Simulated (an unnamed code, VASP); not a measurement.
InSb in VASP and in the unnamed code

The input POSCAR:

```
InSb
1.0
    0.1392282901      3.2875607869      3.2875607869
    3.2875607869      0.1392282901      3.2875607869
    3.2875607869      3.2875607869      0.1392282901
In Sb
1 1
Direct
    0.0035893820      0.0035893820      0.0035893820
    0.2464106180      0.2464106180      0.2464106180
```

File INCAR.step1:

```
PREC = Accurate
ENCUT = 400
EDIFF = 1E-5
ISMEAR = -1
SIGMA = 0.02
LREAL = F
LASPH = T
NELM = 120
ALGO = Normal
ISIF = 2
LWAVE = T
LCHARG = F
NBANDS = 21
GGA = PE
GGA_COMPAT = F
```

Contents of INCAR.step2:

```
PREC = Accurate
ENCUT = 400
EDIFF = 1E-6
ISMEAR = -1
SIGMA = 0.02
LREAL = F
LASPH = T
NELM = 120
ALGO = Normal
ISIF = 2
LWAVE = F
LCHARG = F
GGA = PE
LHFCALC = T
HFSCREEN = 0.2079
PRECFOCK = Normal
NBANDS = 21
ISTART = 1
GGA_COMPAT = F
```

The input KPOINTS:

```
Automatic mesh
0
Gamma
  4 4 4
```

Input for the unnamed code:

```yaml
crystal:
  lattice:
    - [0.1392282901, 3.2875607869, 3.2875607869]
    - [3.2875607869, 0.1392282901, 3.2875607869]
    - [3.2875607869, 3.2875607869, 0.1392282901]
  atoms:
    - { symbol: In, position: [0.003589382, 0.003589382, 0.003589382] }
    - { symbol: Sb, position: [0.246410618, 0.246410618, 0.246410618] }
kpoints:
  mp_grid: { grid: [4, 4, 4] }
  band_path:
    path:
      - [0.0, 0.0, 0.0]
      - [-0.5, -0.5, 0.0]
      - [-0.375, -0.375, 0.25]
      - [-0.375, 0.0, 0.375]
      - [0.0, 0.0, 0.5]
      - [-0.5, -0.25, 0.25]
      - [-0.028158, -0.028158, -0.028158]
    npoints: 1
hamiltonian:
  xc: hse06
scf:
  occupations: { method: fermi_dirac, width: 0.02 }
  n_extra_bands: 4
output:
  forces: true
  stress: true
  eigenvalues: true
```

Change from the starting cell: epitaxial_111 strain -4.0%.

Alike in both runs: task single point; functional HSE06; k mesh 4 × 4 × 4; occupations fermi-dirac, width 0.02 eV; no spin polarisation.

|  | VASP | unnamed code |
| --- | --- | --- |
| version | VASP 6.6.1 | unnamed code |
| potentials or method | VASP PAW PBE potentials, release 64 (In_d, Sb_d_GW) | plane waves, PAW |
| plane-wave cutoff (eV) | 400 | 420 |
| valence electrons in the cell | 28 | 28 |

|  | VASP | unnamed code | unnamed code less VASP |
| --- | --- | --- | --- |
| rms of the force components (eV/Å) | 0.024 | 0.024 | -0.0004 |

Atom by atom the forces differ by 0.000 eV/Å (rms over components). With one functional, cell and mesh, what is left measures potentials, basis and numerics. The unnamed code's warnings: stress exchange threshold loose, stress scf threshold loose.

The k mesh is coarse, so the values compare programs but aren't converged. Neither program's run includes spin-orbit coupling.

How long it took:

|  | VASP | unnamed code |
| --- | --- | --- |
| wall time | not given | 19 s |
| run on | 1 core | 2 threads |
| processor | Intel Xeon Platinum 8488C (Sapphire Rapids) | AMD EPYC 7R13 (Zen 3) |
| GPUs | none | 1 NVIDIA H100 GPU |
| launch command | `mpirun -np 1 vasp_std > vasp.out` | not recorded |

Each run was timed once on a host shared with other jobs, which can slow it. A run may also have computed things that aren't shown. The unnamed code was a development build. These times show the scale of the cost.
